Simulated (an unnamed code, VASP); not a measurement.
**Two plane-wave programs on SiO2**

INCAR

```
PREC = Accurate
ENCUT = 600
EDIFF = 1E-6
ISMEAR = -1
SIGMA = 0.05
LREAL = F
LASPH = T
NELM = 80
ALGO = Normal
ISIF = 3
LWAVE = F
LCHARG = F
GGA = RP
IBRION = 2
NSW = 60
EDIFFG = -0.01
```

Contents of KPOINTS:

```
regular mesh
0
Gamma
  6 6 6
```

Contents of POSCAR:

```
SiO2
1.0
   -4.4720405200      4.4720405200      2.6117703500
    4.4720405200     -4.4720405200      2.6117703500
    4.4720405200      4.4720405200     -2.6117703500
Si O
4 8
Direct
    0.8231114200      0.8231114200      0.6462228400
    0.1768885800      0.8231114200      0.0000000000
    0.8231114200      0.1768885800      0.0000000000
    0.1768885800      0.1768885800      0.3537771600
    0.0000000000      0.7914513400      0.7914513400
    0.2085486600      0.0000000000      0.2085486600
    0.7914513400      0.0000000000      0.7914513400
    0.0000000000      0.2085486600      0.2085486600
    0.0000000000      0.0000000000      0.5000000000
    0.5000000000      0.0000000000      0.0000000000
    0.0000000000      0.5000000000      0.0000000000
    0.5000000000      0.5000000000      0.5000000000
```

input.yaml

```yaml
crystal:
  lattice:
    - [-4.47204052, 4.47204052, 2.61177035]
    - [4.47204052, -4.47204052, 2.61177035]
    - [4.47204052, 4.47204052, -2.61177035]
  atoms:
    - { symbol: Si, position: [0.82311142, 0.82311142, 0.64622284] }
    - { symbol: Si, position: [0.17688858, 0.82311142, 0.0] }
    - { symbol: Si, position: [0.82311142, 0.17688858, 0.0] }
    - { symbol: Si, position: [0.17688858, 0.17688858, 0.35377716] }
    - { symbol: O, position: [0.0, 0.79145134, 0.79145134] }
    - { symbol: O, position: [0.20854866, 0.0, 0.20854866] }
    - { symbol: O, position: [0.79145134, 0.0, 0.79145134] }
    - { symbol: O, position: [0.0, 0.20854866, 0.20854866] }
    - { symbol: O, position: [0.0, 0.0, 0.5] }
    - { symbol: O, position: [0.5, 0.0, 0.0] }
    - { symbol: O, position: [0.0, 0.5, 0.0] }
    - { symbol: O, position: [0.5, 0.5, 0.5] }
hamiltonian:
  xc: rpbe
  pseudopotentials: { kind: paw }
kpoints:
  mp_grid: { grid: [6, 6, 6] }
scf:
  occupations: { method: fermi_dirac, width: 0.05 }
output:
  forces: true
  stress: true
  eigenvalues: true
relax:
  f_tol: 0.01
  max_steps: 40
  cell: { stress_tol: 0.05 }
```

Alike in both runs: task relaxation of cell and atoms; functional RPBE; k mesh 6 × 6 × 6; occupations fermi-dirac, width 0.05 eV; no spin polarisation.

```csv
,VASP,unnamed code
version,VASP 6.6.1,unnamed code
potentials or method,"VASP PAW PBE potentials, release 64 (Si, O)",unnamed-code PAW
plane-wave cutoff (eV),600,420
valence electrons in the cell,64,64
```

VASP gave:

| Property | Result |
| --- | --- |
| gap on the k mesh at the Fermi level, each at its own relaxed structure (eV) | 5.34 |
| relaxed volume (Å³/atom) | 18.04 |
| relaxed length of the cell vector where the two differ most in proportion (Å) | 6.921 |

Q: Which values does the unnamed code return?

A: gap on the k mesh at the Fermi level, each at its own relaxed structure (eV): 5.31; relaxed volume (Å³/atom): 18.10; relaxed length of the cell vector where the two differ most in proportion (Å): 6.929.

VASP's potentials were made for PBE, not for RPBE.

Noted on the unnamed code's run: the plane-wave basis is chosen anew once the cell has moved, so the energies of steps on either side of that aren't comparable.

Cost of the runs:

- unnamed code: 42 s of wall time on 4 threads of an Arm Neoverse V1, started by `dft run input.yaml --threads 4 --pin off --max-ram 11264MiB --backend cpu --events-out ev --progress --plain --runs-dir out`.

Each run was timed once on a shared host, so it is rough. The unnamed code's time covers its whole relaxation, of 9 steps. The unnamed code was a development build.
